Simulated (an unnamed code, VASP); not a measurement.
## ZrNbGe2 in VASP and in the unnamed code

```
CELL_PARAMETERS angstrom
1.84946 1.06778 6.71537
-1.84946 1.06778 6.71537
0.00000 -2.13557 6.71537
ATOMIC_POSITIONS crystal
Zr 0.00000 0.00000 0.00000
Nb 0.50000 0.50000 0.50000
Ge 0.26396 0.26396 0.26396
Ge 0.73604 0.73604 0.73604
```

Change from the starting cell: species swapped into the RbCeTe2 type (R-3m, No. 166).

Alike in both runs: task single point; functional PBE; k mesh 6 × 6 × 6; occupations gaussian, width 0.1 eV; no spin polarisation.

```csv
,VASP,unnamed code
version,VASP 6.6.1,unnamed code
potentials or method,"VASP PAW PBE potentials, release 64 (Zr_sv, Nb_sv, Ge_d)","scalar-relativistic, plane waves, PAW"
plane-wave cutoff (eV),520,420
valence electrons in the cell,53,53
```

```csv
,VASP,unnamed code,unnamed code less VASP
gap on the k mesh at the Fermi level (eV),none,none,-
pressure (GPa),1.1,1.0,-0.07
"traceless stress, the component that is largest in VASP (GPa)",-7.94,-7.92,+0.016
rms of the force components (eV/Å),1.773,1.765,-0.0080
```

Atom by atom the forces differ by 0.008 eV/Å (rms over components). A gap of «none» marks a metal or a gap that the smearing closes.

Time and hardware:

|  | VASP | unnamed code |
| --- | --- | --- |
| wall time | not given | 9.5 s |
| run on | 1 core | 1 thread |
| processor | Intel Xeon 6975P-C (Granite Rapids) | Intel Xeon at 2.5 GHz (Skylake/Cascade Lake) |
| launch command | `mpirun -np 1 vasp_std > vasp.out` | `dft run input.yaml --threads 1 --pin off --max-ram 2560MiB --backend cpu --events-out ev --progress --plain --runs-dir out` |

Each run was timed once on a shared host, so it is rough. A time includes anything else that the run computed. The unnamed code was a development build.
